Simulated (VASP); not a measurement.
# Ge2Sb2Te5 in VASP: single point with PBE

Aim: the single point of Ge2Sb2Te5 with PBE.

Everything below comes from runs of VASP 6.6.1. Logs are shortened: lines on timing, memory, paths and dates and some standing lists are left out, and cuts for length are marked.

**1. The cell of the first run**

The typed cell holds 9 atoms: a = 4.264 Å, b = 4.264 Å, c = 18.725 Å, α = 76.84°, β = 76.84°, γ = 60.00°.

**2. Single point, PBE (the part above a cut slid along it)**

The input, INCAR:

```
SYSTEM = Ge2Sb2Te5
PREC     = Accurate       ! precision mode
ENCUT    = 520            ! plane-wave cutoff, eV
EDIFF    = 1E-6           ! SCF threshold, eV
ISMEAR   = 0              ! smearing method
SIGMA    = 0.15           ! smearing width, eV
LREAL    = .FALSE.        ! projectors in reciprocal space
LASPH    = .TRUE.         ! aspherical terms in the spheres
NELM     = 60             ! most SCF steps
ALGO     = Fast           ! electronic algorithm
ISIF     = 2              ! what is computed and relaxed
LWAVE    = .FALSE.        ! write WAVECAR
LCHARG   = .FALSE.        ! write CHGCAR
GGA      = PE             ! functional
NBANDS   = 44             ! bands
```

The input, KPOINTS:

```
Automatic mesh
0
G
  11 11 3
  0 0 0
```

The input, POSCAR:

```
Ge2Sb2Te5
1.0
   -4.2638280272      0.0000000000      0.0000000000
   -2.1319140136     -3.6925833890      0.0000000000
   -4.2640412186     -2.4618453454     18.0657398959
Ge Sb Te
2 2 5
Direct
   -0.3284712053     -0.3284712053      0.4926821739
    0.4476271653      0.4476271653      0.8285178261
    0.1514170802      0.1514170802      0.2728607367
    0.6344388798      0.6344388798      0.0483392633
    0.8929279800      0.8929279800      0.1606000000
   -0.3011451965     -0.3011451965      0.9516702113
    0.4203011565      0.4203011565      0.3695297887
   -0.0473550423     -0.0473550423      0.5710040133
    0.1665110023      0.1665110023      0.7501959867
```

Potentials or basis: VASP PAW PBE potentials, release 64 (Ge_d, Sb, Te).

Run with:

```sh
> cat potpaw_PBE.64/Ge_d/POTCAR potpaw_PBE.64/Sb/POTCAR potpaw_PBE.64/Te/POTCAR > POTCAR
> mpirun -np 1 vasp_std > vasp.out
```

OUTCAR:

```text
SYSTEM = Ge2Sb2Te5
   PREC = Accurate
   ENCUT = 520
   EDIFF = 1E-6
   ISMEAR = 0
   LREAL = .FALSE.
   LASPH = .TRUE.
   NELM = 60
   ISIF = 2
   GGA = PE

 ion  position               nearest neighbor table
   1  0.672  0.672  0.493-   8 2.84   8 2.84   8 2.84
   2  0.448  0.448  0.829-   9 2.84   9 2.84   9 2.84
   3  0.151  0.151  0.273-   7 3.02   7 3.02   7 3.02   5 3.19   5 3.19   5 3.19
   4  0.634  0.634  0.048-   6 1.75   5 3.19   5 3.19   5 3.19
   5  0.893  0.893  0.161-   3 3.19   4 3.19   3 3.19   4 3.19   3 3.19   4 3.19
   6  0.699  0.699  0.952-   4 1.75
   7  0.420  0.420  0.370-   3 3.02   3 3.02   3 3.02
   8  0.953  0.953  0.571-   1 2.84   1 2.84   1 2.84
   9  0.167  0.167  0.750-   2 2.84   2 2.84   2 2.84

 -----------------------------------------------------------------------------
|                                                                             |
|           W    W    AA    RRRRR   N    N  II  N    N   GGGG   !!!           |
|           W    W   A  A   R    R  NN   N  II  NN   N  G    G  !!!           |
|           W    W  A    A  R    R  N N  N  II  N N  N  G       !!!           |
|           W WW W  AAAAAA  RRRRR   N  N N  II  N  N N  G  GGG   !            |
|           WW  WW  A    A  R   R   N   NN  II  N   NN  G    G                |
|           W    W  A    A  R    R  N    N  II  N    N   GGGG   !!!           |
|                                                                             |
|     The distance between some ions is very small. Please check the          |
|     nearest-neighbor list in the OUTCAR file.                               |
|     I HOPE YOU KNOW WHAT YOU ARE DOING!                                     |
|                                                                             |
 -----------------------------------------------------------------------------

  LATTYP: Found a trigonal (rhomboedric) cell.
 ALAT       =    18.2327079869
 COS(alpha) =     0.9726556126

  Lattice vectors:

 A1 = (  -0.0002131914,  -2.4618453454,  18.0657398959)
 A2 = (   2.1317008222,   1.2307380436,  18.0657398959)
 A3 = (  -2.1321272050,   1.2307380436,  18.0657398959)

Analysis of symmetry for initial positions (statically):
=====================================================================
 Subroutine PRICEL returns:
 Original cell was already a primitive cell.

 Routine SETGRP: Setting up the symmetry group for a
 trigonal (rhombohedral) supercell.

 Subroutine GETGRP returns: Found  2 space group operations
 (whereof  2 operations were pure point group operations)
 out of a pool of 12 trial point group operations.

The static configuration has the point symmetry C_1h.

Analysis of symmetry for dynamics (positions and initial velocities):
=====================================================================
 Subroutine PRICEL returns:
 Original cell was already a primitive cell.

 Routine SETGRP: Setting up the symmetry group for a
 trigonal (rhombohedral) supercell.

 Subroutine GETGRP returns: Found  2 space group operations
 (whereof  2 operations were pure point group operations)
 out of a pool of 12 trial point group operations.

The dynamic configuration has the point symmetry C_1h.

 Subroutine INISYM returns: Found  2 space group operations
 (whereof  2 operations are pure point group operations),
 and found     1 'primitive' translations

----------------------------------------------------------------------------------------

                                     Primitive cell

  volume of cell :     284.4368

  direct lattice vectors                    reciprocal lattice vectors
    -4.263828027  0.000000000  0.000000000    -0.234531035  0.135406556 -0.036904107
    -2.131914014 -3.692583389  0.000000000     0.000000000 -0.270813112 -0.036904107
    -4.264041219 -2.461845345 18.065739896     0.000000000  0.000000000  0.055353393

  length of vectors
     4.263828027  4.263828027 18.724681252     0.273316035  0.273316035  0.055353393

  position of ions in fractional coordinates (direct lattice)
     0.671528795  0.671528795  0.492682174
     0.447627165  0.447627165  0.828517826
     0.151417080  0.151417080  0.272860737
     0.634438880  0.634438880  0.048339263
     0.892927980  0.892927980  0.160600000
     0.698854803  0.698854803  0.951670211
     0.420301157  0.420301157  0.369529789
     0.952644958  0.952644958  0.571004013
     0.166511002  0.166511002  0.750195987

  ion indices of the primitive-cell ions
   primitive index   ion index
[... 22 lines left out ...]
     0.000000000 -0.024619374 -0.003354919     0.000000000  0.090909091  0.000000000
     0.000000000  0.000000000  0.018451131     0.000000000  0.000000000  0.333333333

  Length of vectors
     0.024846912  0.024846912  0.018451131

  Shift w.r.t. Gamma in fractional coordinates (k-lattice)
     0.000000000  0.000000000  0.000000000

 -----------------------------------------------------------------------------
|                                                                             |
|           W    W    AA    RRRRR   N    N  II  N    N   GGGG   !!!           |
|           W    W   A  A   R    R  NN   N  II  NN   N  G    G  !!!           |
|           W    W  A    A  R    R  N N  N  II  N N  N  G       !!!           |
|           W WW W  AAAAAA  RRRRR   N  N N  II  N  N N  G  GGG   !            |
|           WW  WW  A    A  R   R   N   NN  II  N   NN  G    G                |
|           W    W  A    A  R    R  N    N  II  N    N   GGGG   !!!           |
|                                                                             |
|     Your reciprocal lattice and k-lattice belong to different lattice       |
|     classes:                                                                |
|                                                                             |
|        The reciprocal lattice is rhombohedral (trigonal),                   |
|        whereas your k-lattice is base-centered monoclinic.                  |
|                                                                             |
|     Results are often still useful ...                                      |
|                                                                             |
 -----------------------------------------------------------------------------

 WARNING: IBZKPT: internal override: KBLOWUP is changed to .FALSE.
      ... skipping the blow-up phase ...

 Subroutine IBZKPT returns following result:
 ===========================================

 Found    102 irreducible k-points:

 Following reciprocal coordinates:
            Coordinates               Weight
  0.000000  0.000000  0.000000      1.000000
  0.090909  0.000000  0.000000      4.000000
  0.181818  0.000000  0.000000      4.000000
  0.272727  0.000000  0.000000      4.000000
  0.363636  0.000000  0.000000      4.000000
  0.454545  0.000000  0.000000      4.000000
[... 16 lines left out ...]
 -0.272727  0.181818 -0.000000      4.000000
 -0.181818  0.181818 -0.000000      2.000000
 [... further k-points ...]
   k-points           NKPTS =    102   k-points in BZ     NKDIM =    102   number of bands    NBANDS=     44
   number of dos      NEDOS =    301   number of ions     NIONS =      9
   total plane-waves  NPLWV = 143360
   dimension x,y,z NGX =    32 NGY =   32 NGZ =  140
   dimension x,y,z NGXF=    64 NGYF=   64 NGZF=  280
   ions per type =               2   2   5
   NGX,Y,Z   is equivalent  to a cutoff of  12.48, 12.48, 12.43 a.u.
   NGXF,Y,Z  is equivalent  to a cutoff of  24.95, 24.95, 24.86 a.u.
 SYSTEM =  Ge2Sb2Te5
   PREC   = accura    normal or accurate (medium, high low for compatibility)
   ISTART =      0    job   : 0-new  1-cont  2-samecut
   ICHARG =      2    charge: 1-file 2-atom 10-const
   ISPIN  =      1    spin polarized calculation?
   LNONCOLLINEAR =      F non collinear calculations
   LSORBIT =      F    spin-orbit coupling
   LASPH  =      T    aspherical Exc in radial PAW
   ENCUT  =  520.0 eV  38.22 Ry    6.18 a.u.   7.93  7.93 34.82*2*pi/ulx,y,z
   NELM   =     60;   NELMIN=  2; NELMDL= -5     # of ELM steps
   EDIFF  = 0.1E-05   stopping-criterion for ELM
   LREAL  =      F    real-space projection
   EDIFFG = 0.1E-04   stopping-criterion for IOM
   NSW    =      0    number of steps for IOM
   IBRION =     -1    ionic relax: 0-MD 1-quasi-New 2-CG
   NFREE  =      0    steps in history (QN), initial steepest desc. (CG)
   ISIF   =      2    stress and relaxation
   ISYM   =      2    0-nonsym 1-usesym 2-fastsym
   POTIM  = 0.5000    time-step for ionic-motion
   TEBEG  =    0.0;   TEEND  =   0.0 temperature during run
   PSTRESS=    0.0 pullay stress
   NELECT =      68.0000    total number of electrons
   NUPDOWN=      -1.0000    fix difference up-down
   EMIN   =  10.00;   EMAX   =-10.00  energy-range for DOS
   EFERMI =   0.00;   METHOD = LEGACY
   ISMEAR =     0;   SIGMA  =   0.15  broadening in eV -4-tet -1-fermi 0-gaus
   EFERMI_NEDOS =   21; number of points for ismear=-14 and -15
   IALGO  =     68    algorithm
   IMIX   =      4    mixing-type and parameters
     AMIX     =   0.40;   BMIX     =  1.00
     AMIX_MAG =   1.60;   BMIX_MAG =  1.00
  volume/ion in A,a.u.               =      31.60       213.27
  Fermi-wavevector in a.u.,A,eV,Ry     =   1.016052  1.920060 14.046130  1.032361
  Thomas-Fermi vector in A             =   2.149373
   LORBIT       =      0    0 simple, 1 ext, 2 COOP (PROOUT), +10 PAW based schemes
   GGA     = PE    functional components
   LHFCALC =     F    Hartree Fock is set to
   AEXX    =    0.0000 exact exchange contribution
   IVDW    =     0    specifies the selected vdW correction
   LEPSILON=     F    determine dielectric tensor
   LRPA    =     F    only Hartree local field effects (RPA)
 non-spin polarized calculation
 RMM-DIIS sequential band-by-band and
 Gauss-broadening in eV      SIGMA  =   0.15
  energy-cutoff  :      520.00
  volume of cell :      284.44
 maximum number of plane-waves:      7704
   NGX = 15   NGY = 15   NGZ = 69

 number of electron      68.0000013 magnetization

 Free energy of the ion-electron system (eV)
  ---------------------------------------------------
  ext. energy  EPLUGINS =         0.00000000
  ---------------------------------------------------
  free energy    TOTEN  =       -15.88455815 eV

  energy without entropy =      -15.85880520  energy(sigma->0) =      -15.87168167

 E-fermi :   5.9312     XC(G=0):  -9.1084

 val. band max:        5.9242793809   @ k =  -0.4545   0.4545   0.3333
 cond. band min:       5.9408824225   @ k =   0.4545   0.0000   0.0000
 fundamental gap:      0.0166030416
 Fermi energy:         5.9311865559

 k-point     1 :       0.0000    0.0000    0.0000
  band No.  band energies     occupation
      1     -19.0702      2.00000
      2     -19.0702      2.00000
      3     -19.0565      2.00000
      4     -19.0565      2.00000
      5     -19.0505      2.00000
      6     -18.7368      2.00000
[... 1117 lines left out ...]
     43       9.1209      0.00000
     44       9.8027      0.00000

 [... further k-points ...]

------------------------ aborting loop because EDIFF is reached ----------------------------------------

  FORCE on cell =-STRESS in cart. coord.  units (eV):
  Direction    XX          YY          ZZ          XY          YZ          ZX
  --------------------------------------------------------------------------------------
  -------------------------------------------------------------------------------------
  Total        0.9622782      0.9644870    116.8831629     -0.0019129     -0.0086671     -0.0150118
  in kB        5.4203268      5.4327689    658.3802472     -0.0107752     -0.0488199     -0.0845584
  external PRESSURE =     223.0777810 kB  Pullay stress =       0.0000000 kB

 VOLUME and BASIS-vectors are now :
 -----------------------------------------------------------------------------
  energy-cutoff  :      520.00
  volume of cell :      284.44
      direct lattice vectors                 reciprocal lattice vectors
    -4.263828027  0.000000000  0.000000000    -0.234531035  0.135406556 -0.036904107
    -2.131914014 -3.692583389  0.000000000     0.000000000 -0.270813112 -0.036904107
    -4.264041219 -2.461845345 18.065739896     0.000000000  0.000000000  0.055353393

 POSITION                                       TOTAL-FORCE (eV/Angst)
 -----------------------------------------------------------------------------------
     -6.39574     -3.69258      8.90067         0.000154      0.000089     -0.119786
     -6.39574     -3.69258     14.96779        -0.000678     -0.000391     -0.387444
     -2.13191     -1.23086      4.92943         0.000423      0.000244     -0.418283
     -4.26383     -2.46172      0.87328        -0.007224     -0.004171     65.686656
     -6.39574     -3.69258      2.90136        -0.000450     -0.000260      0.652449
     -8.52766     -4.92344     17.19263         0.007787      0.004496    -65.862198
     -4.26383     -2.46172      6.67583        -0.000307     -0.000177      0.304242
     -8.52766     -4.92344     10.31561        -0.000025     -0.000014      0.071126
     -4.26383     -2.46172     13.55285         0.000320      0.000185      0.073239
 -----------------------------------------------------------------------------------
    total drift:                               -0.000598     -0.000345     -0.001682

  FREE ENERGIE OF THE ION-ELECTRON SYSTEM (eV)
  ---------------------------------------------------
  free  energy   TOTEN  =       -15.8845581464 eV

  energy  without entropy=      -15.8588052013  energy(sigma->0) =      -15.87168167
```

Wall time 38 min (1 thread of Oxide Virtual Turin-like, shared host); peak memory 1.1 GiB.

What came out:

```yaml
Free_energy: -15.8846 eV
Pressure: 22.3 GPa
Largest_force: 65.862 eV/Å
Band_gap_on_the_k_mesh: zero (bands 34 and 35 overlap by 0.40 eV)
```

Forces in eV/Å, atoms in the order of the input:
```
Ge    0.000   0.000  -0.120
Ge   -0.001   0.000  -0.387
Sb    0.000   0.000  -0.418
Sb   -0.007  -0.004  65.687
Te    0.000   0.000   0.652
Te    0.008   0.004 -65.862
Te    0.000   0.000   0.304
Te    0.000   0.000   0.071
Te    0.000   0.000   0.073
```

Stress tensor (GPa, compression positive):
```
 0.54  0.00 -0.01
 0.00  0.54  0.00
-0.01  0.00 65.84
```

Levels at points of the mesh, in eV from the Fermi level:
| k point | band 30 | band 31 | band 32 | band 33 | band 34 | band 35 | band 36 | band 37 | band 38 | band 39 |
| --- | --- | --- | --- | --- | --- | --- | --- | --- | --- | --- |
| (0.00, 0.00, 0.00) | -1.24 | -1.16 | -1.16 | -0.41 | 0.20 | 0.71 | 0.71 | 0.87 | 1.23 | 1.26 |

Caveat: the cell differs from its parent crystal (the part above a cut slid along it); atoms lie so close that the PAW spheres overlap strongly, which falsifies energies and pressures; the stress differs along the axes, from 1 to 66 GPa; spin-orbit coupling is left out, which moves the levels of the heavy elements; forces of over 1 eV/Å act on the atoms, so gaps and moduli don't describe the material at rest.
